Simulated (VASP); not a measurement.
# Al2Pt in VASP: notebook

The runs below take Al2Pt through single point, with PBE.

Everything below comes from runs of VASP 6.6.1. Logs are shortened: lines on timing, memory, paths and dates and some standing lists are left out, and cuts for length are marked.

## Step 1: The cell of the first run

The typed cell holds 3 atoms: a = 4.154 Å, b = 4.154 Å, c = 3.091 Å, α = 90.00°, β = 90.00°, γ = 90.00°.

The cell was generated, and may not be a known phase.

## Step 2: Single point, PBE

INCAR reads:

```
PREC = Accurate
ENCUT = 500
EDIFF = 1E-6
ISMEAR = 0
SIGMA = 0.2
LREAL = False
LASPH = True
NELM = 120
ALGO = Normal
ISIF = 2
LWAVE = False
LCHARG = False
GGA = PE
NBANDS = 15
GGA_COMPAT = False
```

KPOINTS reads:

```
regular mesh
0
Gamma
  6 6 6
```

POSCAR reads:

```
Al2Pt
1.0
    4.1535577538      0.0000000000      0.0000000000
    0.0000000000      4.1535577538      0.0000000000
    0.0000000000      0.0000000000      3.0909302009
Al Pt
2 1
Direct
    0.5000000000      0.0000000000      0.4998684998
    0.0000000000      0.5000000000      0.5001315002
    0.0000000000      0.0000000000      0.0000000000
```

Potentials or basis: VASP PAW PBE potentials, release 64 (Al, Pt).

Command:

```sh
cat potpaw_PBE.64/Al/POTCAR potpaw_PBE.64/Pt/POTCAR > POTCAR
mpirun -np 1 vasp_std > vasp.out
```

OUTCAR:

```text
PREC = Accurate
   ENCUT = 500
   EDIFF = 1E-6
   ISMEAR = 0
   LREAL = False
   LASPH = True
   NELM = 120
   ISIF = 2
   GGA = PE

 ion  position               nearest neighbor table
   1  0.500  0.000  0.500-   3 2.59   3 2.59   3 2.59   3 2.59   2 2.94   2 2.94   2 2.94   2 2.94

   2  0.000  0.500  0.500-   3 2.59   3 2.59   3 2.59   3 2.59   1 2.94   1 2.94   1 2.94   1 2.94

   3  0.000  0.000  0.000-   1 2.59   2 2.59   2 2.59   1 2.59   2 2.59   2 2.59   1 2.59   1 2.59

  LATTYP: Found a simple tetragonal cell.
 ALAT       =     4.1535577538
 C/A-ratio  =     0.7441644932

  Lattice vectors:

 A1 = (   4.1535577538,   0.0000000000,   0.0000000000)
 A2 = (   0.0000000000,   4.1535577538,   0.0000000000)
 A3 = (   0.0000000000,   0.0000000000,   3.0909302009)

Analysis of symmetry for initial positions (statically):
=====================================================================
 Subroutine PRICEL returns:
 Original cell was already a primitive cell.

 Routine SETGRP: Setting up the symmetry group for a
 simple tetragonal supercell.

 Subroutine GETGRP returns: Found  8 space group operations
 (whereof  8 operations were pure point group operations)
 out of a pool of 16 trial point group operations.

The static configuration has the point symmetry D_2d.

Analysis of symmetry for dynamics (positions and initial velocities):
=====================================================================
 Subroutine PRICEL returns:
 Original cell was already a primitive cell.

 Routine SETGRP: Setting up the symmetry group for a
 simple tetragonal supercell.

 Subroutine GETGRP returns: Found  8 space group operations
 (whereof  8 operations were pure point group operations)
 out of a pool of 16 trial point group operations.

The dynamic configuration has the point symmetry D_2d.

 Subroutine INISYM returns: Found  8 space group operations
 (whereof  8 operations are pure point group operations),
 and found     1 'primitive' translations

----------------------------------------------------------------------------------------

                                     Primitive cell

  volume of cell :      53.3249

  direct lattice vectors                    reciprocal lattice vectors
     4.153557754  0.000000000  0.000000000     0.240757456  0.000000000  0.000000000
     0.000000000  4.153557754  0.000000000     0.000000000  0.240757456  0.000000000
     0.000000000  0.000000000  3.090930201     0.000000000  0.000000000  0.323527202

  length of vectors
     4.153557754  4.153557754  3.090930201     0.240757456  0.240757456  0.323527202

  position of ions in fractional coordinates (direct lattice)
     0.500000000  0.000000000  0.499868500
     0.000000000  0.500000000  0.500131500
     0.000000000  0.000000000  0.000000000

  ion indices of the primitive-cell ions
   primitive index   ion index
                 1           1
                 2           2
                 3           3

----------------------------------------------------------------------------------------

 KPOINTS: regular mesh

Automatic generation of k-mesh.
 Grid dimensions read from file:
 generate k-points for:    6    6    6

 Generating k-lattice:

  Cartesian coordinates                     Fractional coordinates (reciprocal lattice)
     0.040126243  0.000000000  0.000000000     0.166666667  0.000000000  0.000000000
     0.000000000  0.040126243  0.000000000     0.000000000  0.166666667  0.000000000
     0.000000000  0.000000000  0.053921200     0.000000000  0.000000000  0.166666667

  Length of vectors
     0.040126243  0.040126243  0.053921200

  Shift w.r.t. Gamma in fractional coordinates (k-lattice)
     0.000000000  0.000000000  0.000000000

 Subroutine IBZKPT returns following result:
 ===========================================

 Found     40 irreducible k-points:

 Following reciprocal coordinates:
            Coordinates               Weight
  0.000000  0.000000  0.000000      1.000000
  0.166667  0.000000  0.000000      4.000000
  0.333333  0.000000  0.000000      4.000000
  0.500000  0.000000  0.000000      2.000000
  0.166667  0.166667  0.000000      4.000000
  0.333333  0.166667  0.000000      8.000000
[... 16 lines left out ...]
  0.333333  0.000000  0.333333      8.000000
  0.500000  0.000000  0.333333      4.000000
 [... further k-points ...]
   k-points           NKPTS =     40   k-points in BZ     NKDIM =     40   number of bands    NBANDS=     15
   number of dos      NEDOS =    301   number of ions     NIONS =      3
   total plane-waves  NPLWV =  21600
   dimension x,y,z NGX =    30 NGY =   30 NGZ =   24
   dimension x,y,z NGXF=    60 NGYF=   60 NGZF=   48
   ions per type =               2   1
   NGX,Y,Z   is equivalent  to a cutoff of  12.01, 12.01, 12.91 a.u.
   NGXF,Y,Z  is equivalent  to a cutoff of  24.01, 24.01, 25.82 a.u.
 SYSTEM =  unknown system
   PREC   = accura    normal or accurate (medium, high low for compatibility)
   ISTART =      0    job   : 0-new  1-cont  2-samecut
   ICHARG =      2    charge: 1-file 2-atom 10-const
   ISPIN  =      1    spin polarized calculation?
   LNONCOLLINEAR =      F non collinear calculations
   LSORBIT =      F    spin-orbit coupling
   LASPH  =      T    aspherical Exc in radial PAW
   ENCUT  =  500.0 eV  36.75 Ry    6.06 a.u.   7.57  7.57  5.64*2*pi/ulx,y,z
   NELM   =    120;   NELMIN=  2; NELMDL= -5     # of ELM steps
   EDIFF  = 0.1E-05   stopping-criterion for ELM
   LREAL  =      F    real-space projection
   EDIFFG = 0.1E-04   stopping-criterion for IOM
   NSW    =      0    number of steps for IOM
   IBRION =     -1    ionic relax: 0-MD 1-quasi-New 2-CG
   NFREE  =      0    steps in history (QN), initial steepest desc. (CG)
   ISIF   =      2    stress and relaxation
   ISYM   =      2    0-nonsym 1-usesym 2-fastsym
   POTIM  = 0.5000    time-step for ionic-motion
   TEBEG  =    0.0;   TEEND  =   0.0 temperature during run
   PSTRESS=    0.0 pullay stress
   NELECT =      16.0000    total number of electrons
   NUPDOWN=      -1.0000    fix difference up-down
   EMIN   =  10.00;   EMAX   =-10.00  energy-range for DOS
   EFERMI =   0.00;   METHOD = LEGACY
   ISMEAR =     0;   SIGMA  =   0.20  broadening in eV -4-tet -1-fermi 0-gaus
   EFERMI_NEDOS =   21; number of points for ismear=-14 and -15
   IALGO  =     38    algorithm
   IMIX   =      4    mixing-type and parameters
     AMIX     =   0.40;   BMIX     =  1.00
     AMIX_MAG =   1.60;   BMIX_MAG =  1.00
  volume/ion in A,a.u.               =      17.77       119.95
  Fermi-wavevector in a.u.,A,eV,Ry     =   1.095986  2.071113 16.343112  1.201185
  Thomas-Fermi vector in A             =   2.232320
   LORBIT       =      0    0 simple, 1 ext, 2 COOP (PROOUT), +10 PAW based schemes
   GGA     = PE    functional components
   LHFCALC =     F    Hartree Fock is set to
   AEXX    =    0.0000 exact exchange contribution
   IVDW    =     0    specifies the selected vdW correction
   LEPSILON=     F    determine dielectric tensor
   LRPA    =     F    only Hartree local field effects (RPA)
 non-spin polarized calculation
 Gauss-broadening in eV      SIGMA  =   0.20
  energy-cutoff  :      500.00
  volume of cell :       53.32
 maximum number of plane-waves:      1379
   NGX = 15   NGY = 15   NGZ = 11

 number of electron      15.9999999 magnetization

 Free energy of the ion-electron system (eV)
  ---------------------------------------------------
  ext. energy  EPLUGINS =         0.00000000
  ---------------------------------------------------
  free energy    TOTEN  =       -15.35698387 eV

  energy without entropy =      -15.32729608  energy(sigma->0) =      -15.34213998

 E-fermi :   7.7992     XC(G=0): -10.5804

 val. band max:        7.6940223462   @ k =   0.1667   0.0000   0.3333
 cond. band min:       7.8138878357   @ k =   0.3333   0.3333   0.3333
 fundamental gap:      0.1198654895
 Fermi energy:         7.7992094965

 k-point     1 :       0.0000    0.0000    0.0000
  band No.  band energies     occupation
      1      -2.6627      2.00000
      2       1.7825      2.00000
      3       2.4411      2.00000
      4       4.0741      2.00000
      5       4.4324      2.00000
      6       4.4324      2.00000
      7       6.0788      2.00000
      8       6.0788      2.00000
      9       9.5677      0.00000
     10      10.7545      0.00000
     11      12.5074      0.00000
     12      14.1608      0.00000
     13      14.1608      0.00000
     14      16.5151      0.00000
     15      16.8119      0.00000

 k-point     2 :       0.1667    0.0000    0.0000
  band No.  band energies     occupation
      1      -2.4309      2.00000
      2       1.7520      2.00000
      3       2.3988      2.00000
      4       3.8954      2.00000
      5       4.3826      2.00000
      6       4.4380      2.00000
      7       5.1237      2.00000
      8       6.4299      2.00000
      9      10.0483      0.00000
     10      11.7120      0.00000
     11      12.8112      0.00000
     12      13.1075      0.00000
     13      13.4303      0.00000
     14      16.4307      0.00000
     15      17.7122      0.00000

 k-point     3 :       0.3333    0.0000    0.0000
  band No.  band energies     occupation
      1      -1.8156      2.00000
      2       1.3125      2.00000
      3       2.3454      2.00000
      4       3.6260      2.00000
      5       4.1886      2.00000
      6       4.2872      2.00000
      7       4.4493      2.00000
      8       7.1370      2.00000
      9       9.9362      0.00000
     10      11.7143      0.00000
     11      12.4332      0.00000
     12      13.5531      0.00000
     13      14.3178      0.00000
     14      16.2240      0.00000
     15      17.2948      0.00000

 k-point     4 :       0.5000    0.0000    0.0000
  band No.  band energies     occupation
      1      -1.3247      2.00000
      2       0.7543      2.00000
      3       2.3617      2.00000
      4       3.5163      2.00000
      5       3.9931      2.00000
      6       4.2414      2.00000
      7       4.4550      2.00000
      8       7.5510      1.92077
      9       9.7724      0.00000
     10      11.0680      0.00000
     11      12.1000      0.00000
     12      14.0655      0.00000
     13      15.4575      0.00000
     14      16.8464      0.00000
     15      17.4667      0.00000
[... 307 lines left out ...]
 k-point    22 :       0.1667    0.0000    0.3333
  band No.  band energies     occupation
      1      -0.5064      2.00000
      2       2.1367      2.00000
      3       2.5805      2.00000
      4       2.7770      2.00000
      5       3.2289      2.00000
      6       4.3105      2.00000
      7       7.0017      2.00000
      8       7.6940      1.54299
      9       9.5701      0.00000
     10      10.8652      0.00000
     11      11.8833      0.00000
     12      13.1296      0.00000
     13      13.4342      0.00000
     14      15.2522      0.00000
     15      15.7191      0.00000

 k-point    23 :       0.3333    0.0000    0.3333
  band No.  band energies     occupation
      1       0.0529      2.00000
      2       1.5423      2.00000
      3       2.6497      2.00000
      4       3.1237      2.00000
      5       3.6037      2.00000
      6       4.1278      2.00000
      7       5.8582      2.00000
      8       7.5347      1.93852
      9      10.0863      0.00000
     10      10.1989      0.00000
     11      11.5642      0.00000
     12      12.1162      0.00000
     13      13.7866      0.00000
     14      15.7472      0.00000
     15      16.4230      0.00000

 k-point    24 :       0.5000    0.0000    0.3333
  band No.  band energies     occupation
      1       0.7284      2.00000
      2       0.8849      2.00000
      3       2.6869      2.00000
      4       3.2484      2.00000
      5       4.0405      2.00000
      6       4.3480      2.00000
      7       4.6055      2.00000
      8       8.1772      0.00752
      9       8.9269      0.00000
     10      10.9337      0.00000
     11      11.1665      0.00000
     12      12.3969      0.00000
     13      12.7442      0.00000
     14      16.8449      0.00000
     15      17.0569      0.00000

 [... further k-points ...]
[... 5 lines left out ...]
  --------------------------------------------------------------------------------------
  -------------------------------------------------------------------------------------
  Total        0.1198841      0.1198841     -0.0790703      0.0000000      0.0000000      0.0000000
  in kB        3.6019898      3.6019898     -2.3757136      0.0000000      0.0000000      0.0000000
  external PRESSURE =       1.6094220 kB  Pullay stress =       0.0000000 kB

 VOLUME and BASIS-vectors are now :
 -----------------------------------------------------------------------------
  energy-cutoff  :      500.00
  volume of cell :       53.32
      direct lattice vectors                 reciprocal lattice vectors
     4.153557754  0.000000000  0.000000000     0.240757456  0.000000000  0.000000000
     0.000000000  4.153557754  0.000000000     0.000000000  0.240757456  0.000000000
     0.000000000  0.000000000  3.090930201     0.000000000  0.000000000  0.323527202

 POSITION                                       TOTAL-FORCE (eV/Angst)
 -----------------------------------------------------------------------------------
      2.07678      0.00000      1.54506        -0.000000      0.000000      0.001232
      0.00000      2.07678      1.54587        -0.000000      0.000000     -0.001232
      0.00000      0.00000      0.00000         0.000000      0.000000      0.000000
 -----------------------------------------------------------------------------------
    total drift:                               -0.000000     -0.000000     -0.000000

  FREE ENERGIE OF THE ION-ELECTRON SYSTEM (eV)
  ---------------------------------------------------
  free  energy   TOTEN  =       -15.3569838706 eV

  energy  without entropy=      -15.3272960809  energy(sigma->0) =      -15.34213998
```

Wall time 9 s (1 thread of AMD EPYC 9R45 (Zen 5), shared host); peak memory 0.14 GiB.

What came out:

- Free energy: -15.3570 eV
- Pressure: 0.2 GPa
- Band gap on the k mesh: zero (bands 8 and 9 overlap by 3.67 eV)

Caveat: spin-orbit coupling is left out, which moves the levels of the heavy elements.

[end of part 1 of 2]

The gap in the log of VASP goes by the Fermi energy; the results here count the filled bands.